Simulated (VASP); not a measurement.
A run of VASP 6.6.1 is set up as follows.

Contents of INCAR:

```
SYSTEM = Al3Pd
  PREC = Accurate
  ENCUT = 500
  EDIFF = 1E-6
  ISMEAR = 0
  SIGMA = 0.1
  LREAL = .False.
  LASPH = .True.
  NELM = 200
  ALGO = Normal
  ISIF = 2
  LWAVE = .False.
  LCHARG = .False.
  ISPIN = 2
  MAGMOM = 0 0 0 1
  LORBIT = 11
  LMAXMIX = 4
  GGA = PE
  NBANDS = 22
  GGA_COMPAT = .False.
```

File KPOINTS:

```
regular mesh
0
Gamma
  6 6 6
  0 0 0
```

Contents of POSCAR:

```
Al3Pd
1.0
    0.0000000000      3.1546488171      3.1546488171
    3.1546488171      0.0000000000      3.1546488171
    3.1546488171      3.1546488171      0.0000000000
Al Pd
3 1
Direct
    0.0000000000      0.0000000000      0.0000000000
    0.7500000000      0.7500000000      0.7500000000
    0.2500000000      0.2500000000      0.2500000000
    0.5000000000      0.5000000000      0.5000000000
```

Potentials or basis: VASP PAW PBE potentials, release 64 (Al, Pd).

The run is started by

```console
$ cat potpaw_PBE.64/Al/POTCAR potpaw_PBE.64/Pd/POTCAR > POTCAR
$ mpirun -np 1 vasp_std > vasp.out
```

Question: What does it give for the pressure?

Answer: 0.2 GPa.

Question: Estimate the net moment.

Answer: 0.00 μB per cell.

Cost: the PBE single point behind this (4 atoms in its input) needed 46 s of wall time on one MPI rank of Intel Xeon 8481C. The host was shared, so the time is rough.
